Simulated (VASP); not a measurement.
Set up this calculation in VASP 6.6.1, as the native input.

| Property | Result |
| --- | --- |
| Task | single point |
| Functional | LDA |
| Potentials or basis | VASP PAW LDA potentials, release 64 (Cs_sv, Mg, Bi_d, O) |
| Cutoff | 520 eV |
| k mesh | 6 × 6 × 6 |
| Occupations | gaussian, width 0.05 eV |
| Spin | no spin polarisation |
| Dipole correction | no |
| Further INCAR settings | ALGO = Normal; EDIFF = 1e-07; NBANDS = 31 |

The structure of CsMgBiO3 lies in POSCAR:

```
CsMgBiO3
1.0
    3.1395751303      1.8126345466      3.7656394273
   -3.1395751303      1.8126345466      3.7656394273
    0.0000000000     -3.6252690932      3.7656394273
Cs Mg Bi O
1 1 1 3
Direct
    0.8988093618      0.9047567307      0.8942882155
    0.3021453412      0.3101080479      0.3113553006
    0.5685049073      0.5584247797      0.5688350371
    0.5014376197      0.9798119399      0.5021406074
    0.4971027527      0.4968398626      0.9746108541
    0.9817944975      0.4998531193      0.4985644656
```

This cell differs from its parent crystal: atoms moved at random.

One way to write it, as run:

INCAR

```
SYSTEM = CsMgBiO3
PREC = Accurate ; ENCUT = 520
EDIFF = 1E-7 ; ISMEAR = 0
SIGMA = 0.05 ; LREAL = .FALSE.
LASPH = .TRUE. ; NELM = 80
ALGO = Normal ; ISIF = 2
LWAVE = .FALSE. ; LCHARG = .FALSE.
GGA = CA ; NBANDS = 31
```

KPOINTS

```
regular mesh
0
G
  6 6 6
  0 0 0
```

Potentials or basis: VASP PAW LDA potentials, release 64 (Cs_sv, Mg, Bi_d, O).

Command:

```console
$ cat potpaw_LDA.64/Cs_sv/POTCAR potpaw_LDA.64/Mg/POTCAR potpaw_LDA.64/Bi_d/POTCAR potpaw_LDA.64/O/POTCAR > POTCAR
$ mpirun -np 1 vasp_std > vasp.out
```

Results of the run:

The pressure is 0.0 GPa. The largest force is 1.268 eV/Å and the band gap on the k mesh is 2.56 eV (least direct gap 2.57 eV).

Caveat: the cell differs from its parent crystal (atoms moved at random); spin-orbit coupling is left out, which moves the levels of the heavy elements; forces of over 1 eV/Å act on the atoms, so gaps and moduli don't describe the material at rest.

Wall time 13 min on 1 thread of Intel Xeon 8259CL, with other jobs on the host, peak memory 0.51 GiB.
